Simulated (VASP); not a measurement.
# TePt (R-3m) in VASP: single point with PBEsol

Aim: the single point of TePt with PBEsol.

Program: VASP 6.6.1. These are calculated values, not measurements. Logs are shortened: lines on timing, memory, paths and dates and some standing lists are left out, and cuts for length are marked.

## 1. The cell of the first run

The structure is trigonal, space group R-3m (No. 166). Conventional cell: a = 3.964 Å, b = 3.964 Å, c = 19.833 Å, α = 90.00°, β = 90.00°, γ = 120.00°. Te (site symmetry 3m) has 6 Pt at 2.60 to 3.52 Å and 3 Te at 3.54 Å within 3.6 Å. Pt (site symmetry 3m) has 6 Te at 2.60 to 3.52 Å and 3 Pt at 2.71 Å within 3.6 Å.

## 2. Single point, PBEsol

Input file POSCAR:

```
TePt
1.0
    1.9819542269      1.1442818064      6.6109067877
   -1.9819542269      1.1442818064      6.6109067877
    0.0000000000     -2.2885636129      6.6109067877
Te Pt
2 2
Direct
    0.5984785781      0.5984785781      0.5984785781
    0.4015214219      0.4015214219      0.4015214219
    0.8698131400      0.8698131400      0.8698131400
    0.1301868600      0.1301868600      0.1301868600
```

Input file INCAR.step1:

```
SYSTEM = TePt
PREC = Accurate
ENCUT = 520
EDIFF = 1E-7
ISMEAR = 0
SIGMA = 0.1
LREAL = .FALSE.
LASPH = .TRUE.
NELM = 80
ALGO = Normal
ISIF = 2
LWAVE = .FALSE.
LCHARG = .TRUE.
LMAXMIX = 4
GGA = PS
NBANDS = 24
```

Input file KPOINTS.step1:

```
Automatic mesh
0
G
  12 12 12
  0 0 0
```

Input file INCAR.step2:

```
SYSTEM = TePt
PREC = Accurate
ENCUT = 520
EDIFF = 1E-7
ISMEAR = -5
SIGMA = 0.1
LREAL = .FALSE.
LASPH = .TRUE.
NELM = 80
ALGO = Normal
ISIF = 2
LWAVE = .FALSE.
LCHARG = .FALSE.
LMAXMIX = 4
GGA = PS
LORBIT = 11
NBANDS = 24
NEDOS = 2001
ICHARG = 11
```

Input file KPOINTS.step2:

```
Automatic mesh
0
G
  18 18 18
  0 0 0
```

Potentials or basis: VASP PAW PBE potentials, release 64 (Te, Pt).

On the command line:

```bash
cat potpaw_PBE.64/Te/POTCAR potpaw_PBE.64/Pt/POTCAR > POTCAR
cp INCAR.step1 INCAR
cp KPOINTS.step1 KPOINTS
mpirun -np 1 vasp_std > vasp.out
cp INCAR.step2 INCAR
cp KPOINTS.step2 KPOINTS
mpirun -np 1 vasp_std > vasp.out
```

OUTCAR:

```text
SYSTEM = TePt
   PREC = Accurate
   ENCUT = 520
   EDIFF = 1E-7
   ISMEAR = -5
   LREAL = .FALSE.
   LASPH = .TRUE.
   NELM = 80
   ISIF = 2
   GGA = PS
   LORBIT = 11
   ICHARG = 11

 ion  position               nearest neighbor table
   1  0.598  0.598  0.598-   3 2.60   3 2.60   3 2.60   4 3.52   4 3.52   4 3.52   2 3.54   2 3.54
                             2 3.54
   2  0.402  0.402  0.402-   4 2.60   4 2.60   4 2.60   3 3.52   3 3.52   3 3.52   1 3.54   1 3.54
                             1 3.54
   3  0.870  0.870  0.870-   1 2.60   1 2.60   1 2.60   4 2.71   4 2.71   4 2.71   2 3.52   2 3.52
                             2 3.52
   4  0.130  0.130  0.130-   2 2.60   2 2.60   2 2.60   3 2.71   3 2.71   3 2.71   1 3.52   1 3.52
                             1 3.52

  LATTYP: Found a trigonal (rhomboedric) cell.
 ALAT       =     6.9958281830
 COS(alpha) =     0.8394763720

  Lattice vectors:

 A1 = (   1.9819542269,   1.1442818064,   6.6109067877)
 A2 = (  -1.9819542269,   1.1442818064,   6.6109067877)
 A3 = (   0.0000000000,  -2.2885636129,   6.6109067877)

Analysis of symmetry for initial positions (statically):
=====================================================================
 Subroutine PRICEL returns:
 Original cell was already a primitive cell.

 Routine SETGRP: Setting up the symmetry group for a
 trigonal (rhombohedral) supercell.

 Subroutine GETGRP returns: Found 12 space group operations
 (whereof 12 operations were pure point group operations)
 out of a pool of 12 trial point group operations.

The static configuration has the point symmetry D_3d.

Analysis of symmetry for dynamics (positions and initial velocities):
=====================================================================
 Subroutine PRICEL returns:
 Original cell was already a primitive cell.

 Routine SETGRP: Setting up the symmetry group for a
 trigonal (rhombohedral) supercell.

 Subroutine GETGRP returns: Found 12 space group operations
 (whereof 12 operations were pure point group operations)
 out of a pool of 12 trial point group operations.

The dynamic configuration has the point symmetry D_3d.

 Subroutine INISYM returns: Found 12 space group operations
 (whereof 12 operations are pure point group operations),
 and found     1 'primitive' translations

----------------------------------------------------------------------------------------

                                     Primitive cell

  volume of cell :      89.9578

  direct lattice vectors                    reciprocal lattice vectors
     1.981954227  1.144281806  6.610906788     0.252276260  0.145651767  0.050421726
    -1.981954227  1.144281806  6.610906788    -0.252276260  0.145651767  0.050421726
     0.000000000 -2.288563613  6.610906788     0.000000000 -0.291303533  0.050421726

  length of vectors
     6.995828183  6.995828183  6.995828183     0.295635077  0.295635077  0.295635077

  position of ions in fractional coordinates (direct lattice)
     0.598478578  0.598478578  0.598478578
     0.401521422  0.401521422  0.401521422
     0.869813140  0.869813140  0.869813140
     0.130186860  0.130186860  0.130186860

  ion indices of the primitive-cell ions
   primitive index   ion index
                 1           1
                 2           2
                 3           3
                 4           4

----------------------------------------------------------------------------------------

 KPOINTS: Automatic mesh

Automatic generation of k-mesh.
 Grid dimensions read from file:
 generate k-points for:   18   18   18

 Generating k-lattice:

  Cartesian coordinates                     Fractional coordinates (reciprocal lattice)
     0.014015348  0.008091765  0.002801207     0.055555556  0.000000000  0.000000000
    -0.014015348  0.008091765  0.002801207     0.000000000  0.055555556  0.000000000
     0.000000000 -0.016183530  0.002801207    -0.000000000 -0.000000000  0.055555556

  Length of vectors
     0.016424171  0.016424171  0.016424171

  Shift w.r.t. Gamma in fractional coordinates (k-lattice)
     0.000000000  0.000000000  0.000000000

 TETIRR: Found   2916 inequivalent tetrahedra from    34992

 Subroutine IBZKPT returns following result:
 ===========================================

 Found    580 irreducible k-points:

 Following reciprocal coordinates:
            Coordinates               Weight
  0.000000  0.000000  0.000000      1.000000
  0.055556  0.000000 -0.000000      6.000000
  0.111111  0.000000 -0.000000      6.000000
  0.166667  0.000000  0.000000      6.000000
  0.222222 -0.000000  0.000000      6.000000
  0.277778  0.000000 -0.000000      6.000000
[... 16 lines left out ...]
 -0.277778  0.055556  0.000000     12.000000
 -0.222222  0.055556 -0.000000     12.000000
 [... further k-points ...]
   k-points           NKPTS =    580   k-points in BZ     NKDIM =    580   number of bands    NBANDS=     24
   number of dos      NEDOS =   2001   number of ions     NIONS =      4
   total plane-waves  NPLWV = 157464
   dimension x,y,z NGX =    54 NGY =   54 NGZ =   54
   dimension x,y,z NGXF=   108 NGYF=  108 NGZF=  108
   ions per type =               2   2
   NGX,Y,Z   is equivalent  to a cutoff of  12.83, 12.83, 12.83 a.u.
   NGXF,Y,Z  is equivalent  to a cutoff of  25.66, 25.66, 25.66 a.u.
 SYSTEM =  TePt
   PREC   = accura    normal or accurate (medium, high low for compatibility)
   ISTART =      0    job   : 0-new  1-cont  2-samecut
   ICHARG =     11    charge: 1-file 2-atom 10-const
   ISPIN  =      1    spin polarized calculation?
   LNONCOLLINEAR =      F non collinear calculations
   LSORBIT =      F    spin-orbit coupling
   LASPH  =      T    aspherical Exc in radial PAW
   ENCUT  =  520.0 eV  38.22 Ry    6.18 a.u.  13.01 13.01 13.01*2*pi/ulx,y,z
   NELM   =     80;   NELMIN=  2; NELMDL=  0     # of ELM steps
   EDIFF  = 0.1E-06   stopping-criterion for ELM
   LREAL  =      F    real-space projection
   EDIFFG = 0.1E-05   stopping-criterion for IOM
   NSW    =      0    number of steps for IOM
   IBRION =     -1    ionic relax: 0-MD 1-quasi-New 2-CG
   NFREE  =      0    steps in history (QN), initial steepest desc. (CG)
   ISIF   =      2    stress and relaxation
   ISYM   =      2    0-nonsym 1-usesym 2-fastsym
   POTIM  = 0.5000    time-step for ionic-motion
   TEBEG  =    0.0;   TEEND  =   0.0 temperature during run
   PSTRESS=    0.0 pullay stress
   NELECT =      32.0000    total number of electrons
   NUPDOWN=      -1.0000    fix difference up-down
   EMIN   =  10.00;   EMAX   =-10.00  energy-range for DOS
   EFERMI =   0.00;   METHOD = LEGACY
   ISMEAR =    -5;   SIGMA  =   0.10  broadening in eV -4-tet -1-fermi 0-gaus
   EFERMI_NEDOS =   21; number of points for ismear=-14 and -15
   IALGO  =     38    algorithm
   IMIX   =      4    mixing-type and parameters
     AMIX     =   0.40;   BMIX     =  1.00
     AMIX_MAG =   1.60;   BMIX_MAG =  1.00
  volume/ion in A,a.u.               =      22.49       151.77
  Fermi-wavevector in a.u.,A,eV,Ry     =   1.159966  2.192018 18.306920  1.345521
  Thomas-Fermi vector in A             =   2.296553
   LORBIT       =     11    0 simple, 1 ext, 2 COOP (PROOUT), +10 PAW based schemes
   GGA     = PS    functional components
   LHFCALC =     F    Hartree Fock is set to
   AEXX    =    0.0000 exact exchange contribution
   IVDW    =     0    specifies the selected vdW correction
   LEPSILON=     F    determine dielectric tensor
   LRPA    =     F    only Hartree local field effects (RPA)
 non-spin polarized calculation
 Fermi weights with tetrahedron method with Bloechl corrections
  energy-cutoff  :      520.00
  volume of cell :       89.96
 maximum number of plane-waves:      2454
 NGX is ok and might be reduce to    54

 number of electron      31.9999999 magnetization

 Free energy of the ion-electron system (eV)
  ---------------------------------------------------
  ext. energy  EPLUGINS =         0.00000000
  ---------------------------------------------------
  free energy    TOTEN  =       -22.35867166 eV

  energy without entropy =      -22.35867166  energy(sigma->0) =      -22.35867166

 E-fermi :   8.3689     XC(G=0): -11.0826

 val. band max:        8.4046536098   @ k =   0.3333   0.1667   0.0000
 cond. band min:       8.3264639832   @ k =  -0.3889   0.3333   0.3333
 fundamental gap:     -0.0781896266
 Fermi energy:         8.3689297864

 k-point     1 :       0.0000    0.0000    0.0000
  band No.  band energies     occupation
      1      -5.0052      2.00000
      2      -3.3810      2.00000
      3       1.4947      2.00000
      4       2.8487      2.00000
      5       2.8487      2.00000
      6       3.5361      2.00000
[... 16 lines left out ...]
     23      14.6791      0.00000
     24      16.2287      0.00000

 k-point     2 :       0.0556    0.0000   -0.0000
  band No.  band energies     occupation
      1      -4.9726      2.00000
      2      -3.3704      2.00000
      3       1.5299      2.00000
      4       2.8544      2.00000
      5       2.8697      2.00000
      6       3.4899      2.00000
[... 16 lines left out ...]
     23      14.7711      0.00000
     24      15.7670      0.00000

 k-point     3 :       0.1111    0.0000   -0.0000
  band No.  band energies     occupation
      1      -4.8768      2.00000
      2      -3.3388      2.00000
      3       1.6283      2.00000
      4       2.8745      2.00000
      5       2.9201      2.00000
      6       3.3634      2.00000
[... 16 lines left out ...]
     23      15.0200      0.00000
     24      15.4759      0.00000
[... 514 lines left out ...]
 k-point    23 :      -0.2778    0.0556    0.0000
  band No.  band energies     occupation
      1      -4.1563      2.00000
      2      -3.0843      2.00000
      3       2.0066      2.00000
      4       2.2517      2.00000
      5       3.1602      2.00000
      6       3.6638      2.00000
[... 16 lines left out ...]
     23      15.8516      0.00000
     24      16.7680      0.00000

 k-point    24 :      -0.2222    0.0556   -0.0000
  band No.  band energies     occupation
      1      -4.3965      2.00000
      2      -3.1599      2.00000
      3       1.9848      2.00000
      4       2.4779      2.00000
      5       3.0720      2.00000
      6       3.4570      2.00000
[... 16 lines left out ...]
     23      15.5298      0.00000
     24      16.2750      0.00000

 [... further k-points ...]
[... 5 lines left out ...]
  --------------------------------------------------------------------------------------
  -------------------------------------------------------------------------------------
  Total       -0.0773817     -0.0773817      0.0335993      0.0000000     -0.0000000      0.0000000
  in kB       -1.3781924     -1.3781924      0.5984150      0.0000000     -0.0000000      0.0000000
  external PRESSURE =      -0.7193232 kB  Pullay stress =       0.0000000 kB

 VOLUME and BASIS-vectors are now :
 -----------------------------------------------------------------------------
  energy-cutoff  :      520.00
  volume of cell :       89.96
      direct lattice vectors                 reciprocal lattice vectors
     1.981954227  1.144281806  6.610906788     0.252276260  0.145651767  0.050421726
    -1.981954227  1.144281806  6.610906788    -0.252276260  0.145651767  0.050421726
     0.000000000 -2.288563613  6.610906788     0.000000000 -0.291303533  0.050421726

 POSITION                                       TOTAL-FORCE (eV/Angst)
 -----------------------------------------------------------------------------------
      0.00000     -0.00000     11.86946         0.000000      0.000000     -0.025538
      0.00000     -0.00000      7.96326         0.000000     -0.000000      0.025538
      0.00000     -0.00000     17.25076         0.000000     -0.000000      0.014708
      0.00000     -0.00000      2.58196         0.000000      0.000000     -0.014708
 -----------------------------------------------------------------------------------
    total drift:                                0.000000      0.000000     -0.000000

  FREE ENERGIE OF THE ION-ELECTRON SYSTEM (eV)
  ---------------------------------------------------
  free  energy   TOTEN  =       -22.3586716617 eV

  energy  without entropy=      -22.3586716617  energy(sigma->0) =      -22.35867166

 total charge

# of ion       s       p       d       tot
------------------------------------------
    1        1.392   1.843   0.090   3.325
    2        1.392   1.843   0.090   3.325
    3        0.684   0.594   8.139   9.417
    4        0.684   0.594   8.139   9.417
--------------------------------------------------
tot          4.152   4.874  16.457  25.484
```

Run time: 57 min. Hardware: 1 thread of Intel Xeon Platinum 8488C (Sapphire Rapids), shared host; peak memory 1.2 GiB.

Results:

- Valence electrons inside the program's atomic spheres: Te 3.33; Pt 9.42

Caveat: the PAW data sets were made with another functional, which shifts forces and pressure a little; spin-orbit coupling is left out, which moves the levels of the heavy elements.
